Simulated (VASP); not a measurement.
**SnO: single point with PBE+D3(BJ)**

System: SnO, a slab with vacuum.

```
Sn O
1.0
     3.93973    0.00000    0.00000
     0.00000    3.37629    0.00000
     0.00000    0.00000   22.82681
Sn O
4 4
Direct
  0.12895 0.25000 0.31382
  0.62895 0.75000 0.19714
  0.46228 0.08333 0.62325
  0.96228 0.58333 0.50657
  0.43105 0.75000 0.28463
  0.93105 0.25000 0.22632
  0.16018 0.58333 0.59406
  0.66018 0.08333 0.53576
```

This cell differs from its parent crystal: layers slid over each other.

* Program: VASP 6.6.1
* Task: single point
* Functional: PBE
* Dispersion: D3(BJ)
* Potentials or basis: VASP PAW PBE potentials, release 64 (Sn_d, O)
* Cutoff: 520 eV
* k mesh: 7 × 8 × 1
* Occupations: gaussian, width 0.05 eV
* Spin: no spin polarisation
* Dipole correction: yes
* Further INCAR settings: ALGO = Normal; EDIFF = 1e-06; NBANDS = 50; NELMDL = -8

```json
{"Largest force": "0.142 eV/Å", "Band gap on the k mesh": "2.31 eV (least direct gap 2.65 eV)", "Dispersion energy per atom": "-0.162 eV"}
```

Forces on the atoms (eV/Å):
```
Sn  -0.033 -0.008  0.138
Sn  -0.028 -0.001 -0.074
Sn   0.028  0.001  0.074
Sn   0.033  0.008 -0.138
O    0.035 -0.006  0.019
O    0.026  0.002 -0.011
O   -0.026 -0.002  0.011
O   -0.035  0.006 -0.019
```

Levels at points of the mesh, in eV from the valence-band top:
| k point | band 37 | band 38 | band 39 | band 40 | band 41 | band 42 | band 43 | band 44 |
| --- | --- | --- | --- | --- | --- | --- | --- | --- |
| (0.00, 0.00, 0.00) | -1.47 | -1.42 | -0.51 | -0.13 | 3.27 | 3.57 | 3.57 | 4.33 |
| (0.00, 0.50, 0.00) | -0.56 | -0.37 | -0.37 | -0.24 | 2.41 | 2.54 | 2.58 | 2.70 |

It took 24 min on 1 thread of Intel Xeon 8259CL, with other jobs on the host, peak memory 0.6 GiB.

Caveat: the cell differs from its parent crystal (layers slid over each other); spin-orbit coupling is left out, which moves the levels of the heavy elements.
